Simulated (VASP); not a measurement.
# CrCuO2 (R-3m) in VASP: notebook

CrCuO2 is run at these levels: PBE; tasks: single point.

Program: VASP 6.6.1. These are calculated values, not measurements. Logs are shortened: lines on timing, memory, paths and dates and some standing lists are left out, and cuts for length are marked.

## (1) The cell of the first run

Symmetry: R-3m, No. 166, trigonal system. The conventional cell has a = 2.751 Å, b = 2.751 Å, c = 18.434 Å, α = 90.00°, β = 90.00°, γ = 120.00°. Within 2.6 Å of Cr (site symmetry -3m) lie 6 O at 1.97 Å. Cu (site symmetry -3m) has 2 O at 1.90 Å within 2.5 Å. O (site symmetry 3m) has 1 Cu at 1.90 Å and 3 Cr at 1.97 Å within 2.5 Å.

## (2) Single point, PBE (10.07 Å³/atom)

File INCAR:

```
SYSTEM = CrCuO2
ALGO = Normal
EDIFF = 1E-6
ENCUT = 600
GGA = PE
GGA_COMPAT = .False.
ISIF = 2
ISMEAR = 0
LASPH = .True.
LCHARG = .False.
LREAL = .False.
LWAVE = .False.
NBANDS = 26
NELM = 120
PREC = Accurate
SIGMA = 0.05
```

File KPOINTS:

```
k-points
0
Gamma
  14 14 14
  0 0 0
```

File POSCAR:

```
CrCuO2
1.0
    1.3753098480      0.7940355109      6.1447342739
   -1.3753098480      0.7940355109      6.1447342739
    0.0000000000     -1.5880710219      6.1447342739
Cr Cu O
1 1 2
Direct
    0.5000000000      0.5000000000      0.5000000000
    0.0000000000      0.0000000000      0.0000000000
    0.1031472821      0.1031472821      0.1031472821
    0.8968527179      0.8968527179      0.8968527179
```

Potentials or basis: VASP PAW PBE potentials, release 64 (Cr_pv, Cu, O).

Launch:

```console
$ cat potpaw_PBE.64/Cr_pv/POTCAR potpaw_PBE.64/Cu/POTCAR potpaw_PBE.64/O/POTCAR > POTCAR
$ mpirun -np 1 vasp_std > vasp.out
```

OUTCAR:

```text
SYSTEM = CrCuO2
   EDIFF = 1E-6
   ENCUT = 600
   GGA = PE
   ISIF = 2
   ISMEAR = 0
   LASPH = .True.
   LREAL = .False.
   NELM = 120
   PREC = Accurate

 ion  position               nearest neighbor table
   1  0.500  0.500  0.500-   3 1.97   4 1.97   3 1.97   3 1.97   4 1.97   4 1.97
   2  0.000  0.000  0.000-   3 1.90   4 1.90
   3  0.103  0.103  0.103-   2 1.90   1 1.97   1 1.97   1 1.97
   4  0.897  0.897  0.897-   2 1.90   1 1.97   1 1.97   1 1.97

  LATTYP: Found a trigonal (rhomboedric) cell.
 ALAT       =     6.3466313007
 COS(alpha) =     0.9060829240

  Lattice vectors:

 A1 = (   1.3753098480,   0.7940355109,   6.1447342739)
 A2 = (  -1.3753098480,   0.7940355109,   6.1447342739)
 A3 = (   0.0000000000,  -1.5880710219,   6.1447342739)

Analysis of symmetry for initial positions (statically):
=====================================================================
 Subroutine PRICEL returns:
 Original cell was already a primitive cell.

 Routine SETGRP: Setting up the symmetry group for a
 trigonal (rhombohedral) supercell.

 Subroutine GETGRP returns: Found 12 space group operations
 (whereof 12 operations were pure point group operations)
 out of a pool of 12 trial point group operations.

The static configuration has the point symmetry D_3d.

Analysis of symmetry for dynamics (positions and initial velocities):
=====================================================================
 Subroutine PRICEL returns:
 Original cell was already a primitive cell.

 Routine SETGRP: Setting up the symmetry group for a
 trigonal (rhombohedral) supercell.

 Subroutine GETGRP returns: Found 12 space group operations
 (whereof 12 operations were pure point group operations)
 out of a pool of 12 trial point group operations.

The dynamic configuration has the point symmetry D_3d.

 Subroutine INISYM returns: Found 12 space group operations
 (whereof 12 operations are pure point group operations),
 and found     1 'primitive' translations

----------------------------------------------------------------------------------------

                                     Primitive cell

  volume of cell :      40.2620

  direct lattice vectors                    reciprocal lattice vectors
     1.375309848  0.794035511  6.144734274     0.363554439  0.209898253  0.054246989
    -1.375309848  0.794035511  6.144734274    -0.363554439  0.209898253  0.054246989
     0.000000000 -1.588071022  6.144734274     0.000000000 -0.419796506  0.054246989

  length of vectors
[... 82 lines left out ...]
   LSORBIT =      F    spin-orbit coupling
   LASPH  =      T    aspherical Exc in radial PAW
   ENCUT  =  600.0 eV  44.10 Ry    6.64 a.u.  12.68 12.68 12.68*2*pi/ulx,y,z
   NELM   =    120;   NELMIN=  2; NELMDL= -5     # of ELM steps
   EDIFF  = 0.1E-05   stopping-criterion for ELM
   LREAL  =      F    real-space projection
   EDIFFG = 0.1E-04   stopping-criterion for IOM
   NSW    =      0    number of steps for IOM
   IBRION =     -1    ionic relax: 0-MD 1-quasi-New 2-CG
   NFREE  =      0    steps in history (QN), initial steepest desc. (CG)
   ISIF   =      2    stress and relaxation
   ISYM   =      2    0-nonsym 1-usesym 2-fastsym
   POTIM  = 0.5000    time-step for ionic-motion
   TEBEG  =    0.0;   TEEND  =   0.0 temperature during run
   PSTRESS=    0.0 pullay stress
   NELECT =      35.0000    total number of electrons
   NUPDOWN=      -1.0000    fix difference up-down
   EMIN   =  10.00;   EMAX   =-10.00  energy-range for DOS
   EFERMI =   0.00;   METHOD = LEGACY
   ISMEAR =     0;   SIGMA  =   0.05  broadening in eV -4-tet -1-fermi 0-gaus
   EFERMI_NEDOS =   21; number of points for ismear=-14 and -15
   IALGO  =     38    algorithm
   IMIX   =      4    mixing-type and parameters
     AMIX     =   0.40;   BMIX     =  1.00
     AMIX_MAG =   1.60;   BMIX_MAG =  1.00
  volume/ion in A,a.u.               =      10.07        67.93
  Fermi-wavevector in a.u.,A,eV,Ry     =   1.562425  2.952555 33.214168  2.441172
  Thomas-Fermi vector in A             =   2.665345
   LORBIT       =      0    0 simple, 1 ext, 2 COOP (PROOUT), +10 PAW based schemes
   GGA     = PE    functional components
   LHFCALC =     F    Hartree Fock is set to
   AEXX    =    0.0000 exact exchange contribution
   IVDW    =     0    specifies the selected vdW correction
   LEPSILON=     F    determine dielectric tensor
   LRPA    =     F    only Hartree local field effects (RPA)
 non-spin polarized calculation
 Gauss-broadening in eV      SIGMA  =   0.05
  energy-cutoff  :      600.00
  volume of cell :       40.26
 maximum number of plane-waves:      1381
 NGX is ok and might be reduce to    54
   NGX = 25   NGY = 25   NGZ = 25

 number of electron      34.9999999 magnetization

 Free energy of the ion-electron system (eV)
  ---------------------------------------------------
  ext. energy  EPLUGINS =         0.00000000
  ---------------------------------------------------
  free energy    TOTEN  =       -27.97594199 eV

  energy without entropy =      -27.97179148  energy(sigma->0) =      -27.97386673

 E-fermi :   7.1251     XC(G=0): -12.1823

 val. band max:        7.1246057221   @ k =   0.5000   0.2143   0.2143
 cond. band min:       7.1276453216   @ k =  -0.2143   0.4286   0.0714
 fundamental gap:      0.0030395996
 Fermi energy:         7.1250604032

 k-point     1 :       0.0000    0.0000    0.0000
  band No.  band energies     occupation
      1     -36.7836      2.00000
      2     -36.7481      2.00000
      3     -36.7481      2.00000
      4     -13.6503      2.00000
      5     -12.4762      2.00000
      6      -1.7511      2.00000
[... 685 lines left out ...]
     25      17.1119      0.00000
     26      19.8383      0.00000

 [... further k-points ...]
[... 5 lines left out ...]
  --------------------------------------------------------------------------------------
  -------------------------------------------------------------------------------------
  Total       -0.6989371     -0.6989371     -0.6192196      0.0000000      0.0000000      0.0000000
  in kB      -27.8133850    -27.8133850    -24.6411196      0.0000000      0.0000000      0.0000000
  external PRESSURE =     -26.7559632 kB  Pullay stress =       0.0000000 kB

 VOLUME and BASIS-vectors are now :
 -----------------------------------------------------------------------------
  energy-cutoff  :      600.00
  volume of cell :       40.26
      direct lattice vectors                 reciprocal lattice vectors
     1.375309848  0.794035511  6.144734274     0.363554439  0.209898253  0.054246989
    -1.375309848  0.794035511  6.144734274    -0.363554439  0.209898253  0.054246989
     0.000000000 -1.588071022  6.144734274     0.000000000 -0.419796506  0.054246989

 POSITION                                       TOTAL-FORCE (eV/Angst)
 -----------------------------------------------------------------------------------
      0.00000     -0.00000      9.21710         0.000000      0.000000      0.000000
      0.00000      0.00000      0.00000        -0.000000      0.000000      0.000000
      0.00000     -0.00000      1.90144        -0.000000      0.000000     -0.001039
      0.00000     -0.00000     16.53276        -0.000000     -0.000000      0.001039
 -----------------------------------------------------------------------------------
    total drift:                                0.000000      0.000000     -0.000000

  FREE ENERGIE OF THE ION-ELECTRON SYSTEM (eV)
  ---------------------------------------------------
  free  energy   TOTEN  =       -27.9759419910 eV

  energy  without entropy=      -27.9717914756  energy(sigma->0) =      -27.97386673
```

Run time: 15 min. Hardware: 1 thread of Intel Xeon 6975P-C (Granite Rapids), shared host; peak memory 0.67 GiB.

Results:

```
Free energy            : -27.9759 eV
Pressure               : -2.7 GPa
Band gap on the k mesh : zero (an odd number of electrons rules out a gap without spin polarisation)
```

Levels at points of the mesh, in eV from the Fermi level:
```csv
k point,band 13,band 14,band 15,band 16,band 17,band 18,band 19,band 20,band 21,band 22
"(0.00, 0.00, 0.00)",-2.66,-2.66,-2.16,-2.16,-1.35,-0.58,-0.58,1.96,2.41,2.41
"(0.50, 0.00, 0.00)",-2.41,-1.84,-1.76,-1.59,-0.93,0.58,0.90,2.13,2.58,3.00
"(0.50, 0.50, 0.00)",-2.91,-2.20,-1.85,-1.76,-0.67,0.58,1.03,2.22,2.65,2.72
"(0.50, 0.50, 0.50)",-2.66,-2.66,-1.53,-1.53,-0.61,-0.61,-0.29,2.27,2.28,2.28
```

Caveat: an odd number of electrons without spin polarisation forces a metal; a magnetic or distorted state may lie lower; the run has no spin polarisation; semilocal functionals often make such compounds metallic where correlation or magnetic order opens a gap, which also shifts bond lengths. Spin polarisation is off, so any magnetic state and its effect on volume and gap are missing.

## (3) Single point, PBE (10.26 Å³/atom)

This run uses another cell than the first one, of 10.26 Å³/atom.

File INCAR:

```
PREC = Accurate
ENCUT = 600
EDIFF = 1E-6
ISMEAR = 0
SIGMA = 0.05
LREAL = False
LASPH = True
NELM = 120
ALGO = Normal
ISIF = 2
LWAVE = False
LCHARG = False
GGA = PE
NBANDS = 26
GGA_COMPAT = False
```

File KPOINTS:

```
Automatic mesh
0
Gamma
  14 14 14
```

File POSCAR:

```
CrCuO2
1.0
    1.3875270667      0.8010891255      6.1553740939
   -1.3875270667      0.8010891255      6.1553740939
    0.0000000000     -1.6021782510      6.1553740939
Cr Cu O
1 1 2
Direct
    0.5000000000      0.5000000000      0.5000000000
    0.0000000000      0.0000000000      0.0000000000
    0.1035461418      0.1035461418      0.1035461418
    0.8964538582      0.8964538582      0.8964538582
```

Potentials or basis: VASP PAW PBE potentials, release 64 (Cr_pv, Cu, O).

Launch:

```console
$ cat potpaw_PBE.64/Cr_pv/POTCAR potpaw_PBE.64/Cu/POTCAR potpaw_PBE.64/O/POTCAR > POTCAR
$ mpirun -np 1 vasp_std > vasp.out
```

Run time: 14 min. Hardware: 1 thread of Intel Xeon 6975P-C (Granite Rapids), shared host; peak memory 0.65 GiB.

It converged, with:

```
Free energy            : -27.9573 eV
Pressure               : -5.5 GPa
Band gap on the k mesh : zero (an odd number of electrons rules out a gap without spin polarisation)
```

Stress tensor (GPa, compression positive):
```
-5.53  0.00  0.00
 0.00 -5.53  0.00
 0.00  0.00 -5.30
```

Levels at points of the mesh, in eV from the Fermi level:
```tsv
k point	band 14	band 15	band 16	band 17	band 18	band 19	band 20	band 21
(0.00, 0.00, 0.00)	-2.61	-2.13	-2.13	-1.27	-0.58	-0.58	1.88	2.39
(0.50, 0.00, 0.00)	-1.83	-1.75	-1.50	-0.93	0.53	0.86	2.11	2.54
(0.50, 0.50, 0.00)	-2.16	-1.79	-1.75	-0.65	0.53	0.96	2.24	2.56
(0.50, 0.50, 0.50)	-2.60	-1.53	-1.53	-0.60	-0.60	-0.22	2.21	2.26
```

Caveat: the cell stands under tension; an odd number of electrons without spin polarisation forces a metal; a magnetic or distorted state may lie lower; the run has no spin polarisation; semilocal functionals often make such compounds metallic where correlation or magnetic order opens a gap, which also shifts bond lengths. Spin polarisation is off, so any magnetic state and its effect on volume and gap are missing.
